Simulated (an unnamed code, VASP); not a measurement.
## Two plane-wave programs on BaTiO3

```
Ba Ti O
1.0
     2.87941    1.66243    2.35573
    -2.87941    1.66243    2.35573
     0.00000   -3.32486    2.35573
Ba Ti O
1 1 3
Cartesian
  0.0000 0.0000 0.0142
  0.0000 0.0000 3.6327
  -1.4072 0.8125 4.6056
  0.0000 -1.6249 4.6056
  1.4072 0.8125 4.6056
```

Change from the starting cell: equal strain along all axes, cell held, atoms relaxed: +1.5 %.

Alike in both runs: functional r2SCAN; k mesh 6 × 6 × 6; occupations gaussian, width 0.02 eV; no spin polarisation; Hubbard terms Ti d U = 4.0 eV.

The unnamed code relaxed the structure, and its values are those at the end. VASP's run is a single point on that final structure, the one shown.

|  | VASP | unnamed code |
| --- | --- | --- |
| version | VASP 6.6.1 | unnamed code |
| potentials or method | VASP PAW PBE potentials, release 64 (Ba_sv, Ti_sv, O) | scalar-relativistic, plane waves, PAW |
| plane-wave cutoff (eV) | 520 | 500 |
| valence electrons in the cell | 40 | 40 |

The unnamed code gave:

```
gap on the k mesh at the Fermi level (eV) : 3.17
least direct gap on the mesh (eV)         : 3.65
pressure (GPa)                            : -4.6
rms of the force components (eV/Å)        : 0.002
```

Q: Estimate VASP's values.

A: gap on the k mesh at the Fermi level (eV): 3.19; least direct gap on the mesh (eV): 3.68; pressure (GPa): -1.1; rms of the force components (eV/Å): 0.295.

VASP's potentials were made for PBE, not for r2SCAN. The programs project onto different local orbitals, so the same U acts differently, and such runs can settle in different states. The unnamed code's warnings: stress scf threshold loose.

Spin-orbit coupling is off throughout.

Run times:

|  | unnamed code | VASP |
| --- | --- | --- |
| wall time | 109 s | not given |
| run on | 1 thread | 1 core |
| processor | Arm Neoverse V2 | Intel Xeon Platinum 8259CL (Skylake/Cascade Lake) |
| launch command | `dft run input.yaml --threads 1 --pin off --max-ram 2560MiB --backend cpu --events-out ev --progress --plain --runs-dir out` | `mpirun -np 1 vasp_std > vasp.out` |

Each time is that of a single run on a host shared with other jobs, which can slow it. The unnamed code's time covers its whole relaxation, of 7 steps. The unnamed code was a development build.
